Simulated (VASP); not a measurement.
Runs of VASP 6.6.1 on Rh. The structure is that of space group Fd-3m (No. 227), or close to it. The cells are those of the table. This isn't the form of Rh at room conditions, which is fcc.

| task | potentials or basis | spin | cell | k mesh | cutoff (eV) | smearing | gap on the mesh (eV) | pressure (GPa) | moment (μB) | relaxed volume (Å³/atom) |
| --- | --- | --- | --- | --- | --- | --- | --- | --- | --- | --- |
| single point | VASP PAW PBE potentials, release 64 (Rh_pv) | collinear, ferromagnetic start | a = 3.862 Å, angles 60.0°, 2 atoms | 11 × 11 × 11 | 520 | fermi-dirac 0.05 eV | none | 0.4 | 0.00 | - |
| relaxation of cell and atoms | VASP PAW PBE potentials, release 64 (Rh_sv_GW) | off | relaxed from a = 3.745 Å, angles 60.0°, 2 atoms | 10 × 10 × 10 | 680 | fermi-dirac 0.1 eV | none | 0.0 | - | 20.38 |
| single point | VASP PAW PBE potentials, release 64 (Rh_pv) | collinear, ferromagnetic start | a = 3.913 Å, angles 60.0°, 2 atoms | 11 × 11 × 11 | 520 | fermi-dirac 0.05 eV | none | -4.8 | 0.00 | - |
| single point | VASP PAW PBE potentials, release 64 (Rh_pv) | off | a = 3.864 Å, angles 60.0°, 2 atoms | 5 × 5 × 5 | 550 | fermi-dirac 0.1 eV | none | (a) | - | - |
| relaxation of cell and atoms | VASP PAW PBE potentials, release 64 (Rh_pv) | collinear, ferromagnetic start | relaxed from a = 3.745 Å, angles 60.0°, 2 atoms | 10 × 10 × 10 | 600 | fermi-dirac 0.05 eV | none | 0.1 | 0.00 | (b) |
| single point | VASP PAW PBE potentials, release 64 (Rh_pv) | collinear, ferromagnetic start | a = 3.963 Å, angles 60.0°, 2 atoms | 11 × 11 × 11 | 520 | fermi-dirac 0.05 eV | none | -8.9 | 0.00 | - |

Alike in all rows: level r2SCAN.

Fill in the values left out.

(a) 0.9; (b) 20.45.

Caveats: some runs use coarse meshes; the PAW data sets were made with another functional, which shifts forces and pressure a little; the cell stands under tension (at least some runs).

A k mesh can miss the band edges, and the runs leave out spin-orbit coupling on Rh.

A gap of «none» marks levels without a gap at the run's occupations.

The runs don't all hold the same shells in valence.

Wall-clock times with 2 atoms in the input: r2SCAN single point (4 runs), 41 s to 5.3 min each; r2SCAN cell relaxation (2 runs), 15 to 24 min each. They ran on one MPI rank of various Intel Xeon processors. Launch command: `mpirun -np 1 vasp_std > vasp.out`. The times give a sense of scale, and aren't a controlled comparison. The hosts were shared with other jobs, which can slow a run.
